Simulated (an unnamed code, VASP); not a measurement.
**Mg in VASP and in the unnamed code**

INCAR

```
PREC = Accurate
ENCUT = 520
EDIFF = 1E-6
ISMEAR = 0
SIGMA = 0.15
LREAL = False
LASPH = True
NELM = 80
ALGO = Fast
ISIF = 2
LWAVE = False
LCHARG = False
GGA = PS
NBANDS = 9
```

KPOINTS

```
regular mesh
0
Gamma
  18 18 10
```

Contents of POSCAR:

```
Mg
1.0
    3.2092715325      0.0000000000      0.0000000000
   -1.6046357662      2.7793106748      0.0000000000
    0.0000000000      0.0000000000      5.2103300000
Mg
2
Direct
    0.2290708806      0.5903412539      0.2500000000
    0.6666666667      0.3333333333      0.7500000000
```

Input for the unnamed code:

```yaml
crystal:
  lattice:
    - [3.2092715325, 0.0, 0.0]
    - [-1.6046357662, 2.7793106748, 0.0]
    - [0.0, 0.0, 5.21033]
  atoms:
    - { symbol: Mg, position: [0.2290708806, 0.5903412539, 0.25] }
    - { symbol: Mg, position: [0.6666666667, 0.3333333333, 0.75] }
basis:
  ecutwfc: 420
kpoints:
  mp_grid: { grid: [18, 18, 10] }
hamiltonian:
  xc: pbesol
scf:
  occupations: { method: gaussian, width: 0.15 }
output:
  forces: true
  stress: true
  eigenvalues: true
  write_density: true
  write_potential: true
  elf: true
  volumetric_format: npy
```

Alike in both runs: task single point; functional PBEsol; k mesh 18 × 18 × 10; occupations gaussian, width 0.15 eV; no spin polarisation.

|  | VASP | unnamed code |
| --- | --- | --- |
| version | VASP 6.6.1 | unnamed code |
| potentials or method | VASP PAW PBE potentials, release 64 (Mg) | scalar-relativistic, plane waves, PAW |
| plane-wave cutoff (eV) | 520 | 420 |
| valence electrons in the cell | 4 | 20 |

VASP gave:

| Property | Result |
| --- | --- |
| gap on the k mesh at the Fermi level (eV) | none |
| pressure (GPa) | -0.9 |
| traceless stress, the component that is largest in VASP (GPa) | -0.73 |
| rms of the force components (eV/Å) | 0.138 |

Q: Which values does the unnamed code return?

A: gap on the k mesh at the Fermi level (eV): none; pressure (GPa): -0.9; traceless stress, the component that is largest in VASP (GPa): -0.72; rms of the force components (eV/Å): 0.137.

VASP's potentials were made for PBE, not for PBEsol. Atom by atom the forces differ by 0.001 eV/Å (rms over components). A gap of «none» marks a metal or a gap that the smearing closes. VASP's potentials hold 4 valence electrons a cell and the unnamed code's 20, so a difference there can come from the potentials and not from the codes.

How long it took:

- unnamed code: 28 s of wall time on 1 thread of an Arm Neoverse V2, started by `dft run input.yaml --threads 1 --pin off --max-ram 2560MiB --backend cpu --events-out ev --progress --plain --runs-dir out`.

Each run was timed once on a host shared with other jobs, which can slow it. A run may also have computed things that aren't shown. The unnamed code was a development build. These times show the scale of the cost.
